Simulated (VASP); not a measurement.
Write the native input for VASP 6.6.1 that does the following.

```yaml
Task: single point
Functional: PBEsol
Potentials_or_basis: VASP PAW PBE potentials, release 64 (Al, As)
Cutoff: 500 eV
k_mesh: 4 × 4 × 4
Occupations: gaussian, width 0.01 eV
Spin: no spin polarisation
Dipole_correction: no
Further_INCAR_settings: ALGO = Normal; EDIFF = 1e-06; NBANDS = 11
```

The structure of AlAs lies in POSCAR:

```
AlAs
1.0
    0.0000000000      2.8389246373      2.8389246373
    2.8389246373      0.0000000000      2.8389246373
    2.8389246373      2.8389246373      0.0000000000
Al As
1 1
Direct
    0.0000000000      0.0000000000      0.0000000000
    0.2500000000      0.2500000000      0.2500000000
```

The input as run:

INCAR

```
SYSTEM = AlAs
PREC = Accurate
ENCUT = 500
EDIFF = 1E-6
ISMEAR = 0
SIGMA = 0.01
LREAL = .False.
LASPH = .True.
NELM = 120
ALGO = Normal
ISIF = 2
LWAVE = .False.
LCHARG = .False.
GGA = PS
NBANDS = 11
GGA_COMPAT = .False.
```

KPOINTS

```
Automatic mesh
0
Gamma
  4 4 4
  0 0 0
```

Potentials or basis: VASP PAW PBE potentials, release 64 (Al, As).

Launch:

```sh
$ cat potpaw_PBE.64/Al/POTCAR potpaw_PBE.64/As/POTCAR > POTCAR
$ mpirun -np 1 vasp_std > vasp.out
```

Results of the run:

```json
{
  "Pressure": "0.4 GPa",
  "Band gap on the k mesh": "1.30 eV (least direct gap 1.90 eV)"
}
```

Caveat: the k points lie up to 0.48 Å⁻¹ apart; the PAW data sets were made with another functional, which shifts forces and pressure a little.

Wall time 6.9 s on 1 thread of Intel(R) Xeon(R) 6975P-C (Granite Rapids), with other jobs on the host, peak memory 0.16 GiB.
